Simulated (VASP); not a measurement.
A run of VASP 6.6.1 is set up as follows.

File POSCAR:

```
Ti
1.0
    0.0000000000      2.0114229794      2.0114229794
    2.0114229794      0.0000000000      2.0114229794
    2.0114229794      2.0114229794      0.0000000000
Ti
1
Direct
    0.0000000000      0.0000000000      0.0000000000
```

INCAR.step1

```
SYSTEM = Ti
PREC = Accurate ; ENCUT = 520
ISMEAR = 0 ; SIGMA = 0.1
LREAL = .False. ; LASPH = .True.
NELM = 60 ; NBANDS = 12
GGA = PE ; ALGO = Normal
EDIFF = 1E-4 ; LWAVE = .True.
LCHARG = .False.
```

INCAR.step2

```
SYSTEM = Ti
PREC = Accurate ; ENCUT = 520
EDIFF = 1E-6 ; ISMEAR = 0
SIGMA = 0.1 ; LREAL = .False.
LASPH = .True. ; NELM = 60
ALGO = Normal ; ISIF = 2
LWAVE = .False. ; LCHARG = .False.
METAGGA = R2SCAN ; LMIXTAU = .True.
NBANDS = 12 ; ISTART = 1
```

Contents of KPOINTS:

```
regular mesh
0
Gamma
  18 18 18
  0 0 0
```

Potentials or basis: VASP PAW PBE potentials, release 64 (Ti_sv).

Command:

```bash
$ cat potpaw_PBE.64/Ti_sv/POTCAR > POTCAR
$ cp INCAR.step1 INCAR
$ mpirun -np 1 vasp_std > vasp.out
$ cp INCAR.step2 INCAR
$ mpirun -np 1 vasp_std > vasp.out
```

(1) Estimate the pressure.

(2) What does it give for the band gap on the k mesh?

Results:

(1) 8.5 GPa.

(2) zero (bands 6 and 7 overlap by 1.51 eV).

Caveat: the cell stands under pressure; the PAW data sets were made with another functional, which shifts forces and pressure a little.

Cost: the r2SCAN single point behind this needed 1.7 min of wall time on one MPI rank of Intel Xeon 6975P-C (Granite Rapids). The host was shared with other jobs, which can slow a run.
